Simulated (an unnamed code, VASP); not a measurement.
**One calculation of MoS2, two programs**

```
CELL_PARAMETERS angstrom
3.16900 0.00000 0.00000
-1.58450 2.74443 0.00000
0.00000 0.00000 12.32400
ATOMIC_POSITIONS crystal
Mo 0.68274 0.33982 0.75201
Mo 0.33925 0.65234 0.25137
S 0.66681 0.34133 0.37882
S 0.32838 0.64731 0.87916
S 0.67197 0.34127 0.12367
S 0.34598 0.67013 0.62281
```

Change from the starting cell: atoms moved at random, drawn with an rms of 0.05 Å.

Alike in both runs: task single point; functional PBE; k mesh 10 × 10 × 3; occupations fermi-dirac, width 0.05 eV; no spin polarisation.

|  | VASP | unnamed code |
| --- | --- | --- |
| version | VASP 6.6.1 | unnamed code |
| potentials or method | VASP PAW PBE potentials, release 64 (Mo_sv, S), cutoff 520 eV | all-electron LAPW, scalar-relativistic |

|  | VASP | unnamed code | unnamed code less VASP |
| --- | --- | --- | --- |
| gap on the k mesh at the Fermi level (eV) | 0.92 | 0.91 | -0.012 |
| least direct gap on the mesh (eV) | 1.76 | 1.75 | -0.009 |
| pressure (GPa) | 1.1 | 1.3 | +0.16 |
| traceless stress, the component that is largest in VASP (GPa) | 1.18 | 1.19 | +0.003 |
| rms of the force components (eV/Å) | 0.529 | 0.529 | 0.0000 |

Atom by atom the forces differ by 0.006 eV/Å (rms over components). The unnamed code ran all-electron here, and VASP with PAW potentials.

Time and hardware:

|  | VASP | unnamed code |
| --- | --- | --- |
| wall time | not given | 187 s |
| run on | 1 core | 4 threads |
| processor | Intel Xeon 6975P-C (Granite Rapids) | Arm Neoverse V2 |
| launch command | `mpirun -np 1 vasp_std > vasp.out` | `dft run input.yaml --threads 4 --pin off --max-ram 12288MiB --backend cpu --events-out ev --progress --plain --runs-dir out` |

Each time is that of a single run on a shared host, so it is rough. A time includes anything else that the run computed. The unnamed code was a development build.
